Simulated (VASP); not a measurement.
A run of VASP 6.6.1:

INCAR

```
PREC = Accurate
ENCUT = 520
EDIFF = 1E-6
ISMEAR = -1
SIGMA = 0.05
LREAL = Auto
LASPH = T
NELM = 150
ALGO = Normal
ISIF = 2
LWAVE = F
LCHARG = T
ISPIN = 2
MAGMOM = 1.5 1.5 1.5 1.5 1.5 1.5 1.5 1.5 1.5 1.5 1.5 1.5 1.5 1.5 1.5 1.5 0
LORBIT = 11
LMAXMIX = 4
GGA = PE
LVHAR = T
NBANDS = 125
KPAR = 2
NCORE = 2
```

The input KPOINTS:

```
regular mesh
0
Gamma
  3 3 1
```

Contents of POSCAR:

```
V16O
1.0
    6.0400000000      0.0000000000      0.0000000000
    3.0200000000      4.2709250000      0.0000000000
    0.0000000000      0.0000000000     18.4063870000
V O
16 1
Direct
   -0.2500043901      0.5000087803      0.0543289674
    0.2499956099      0.5000087803      0.0543289674
   -0.2499970732      0.9999941465      0.0543289674
    0.2500029268      0.9999941465      0.0543289674
   -0.0426801207      0.0134397115      0.1608898042
    0.4594867449      0.0135099539      0.1673386526
   -0.0178324980      0.4931484397      0.1665563155
    0.4807317607      0.5597616441      0.1700876984
   -0.2605285348      0.4946001159      0.2772081235
    0.2755386496      0.4858432307      0.2754315662
   -0.2661883678      0.9833701130      0.2778220408
    0.2601140898      0.9953347343      0.2781045514
   -0.0078668916     -0.0205576075      0.3812372303
    0.4957506451      0.0160152660      0.3890171385
    0.0209338492      0.4849534937      0.3803625339
    0.4767613625      0.5426693281      0.3862409282
    0.6878658651      0.1657252235      0.4326976283
```

Potentials or basis: VASP PAW PBE potentials, release 64 (V_sv, O).

Command:

```console
$ cat potpaw_PBE.64/V_sv/POTCAR potpaw_PBE.64/O/POTCAR > POTCAR
$ mpirun -np 4 vasp_std > vasp.out
```

Hardware: 4 MPI ranks on Intel(R) Xeon(R) Platinum 8259CL CPU @ 2.50GHz (Skylake/Cascade Lake) (shared host).

Question: How long does it take, and how much memory?

Answer: Wall time 29 min on 4 MPI ranks on Intel(R) Xeon(R) Platinum 8259CL CPU @ 2.50GHz (Skylake/Cascade Lake) (shared host), peak memory 0.6 GiB a rank. Counts: scf iterations 57, k points 5.
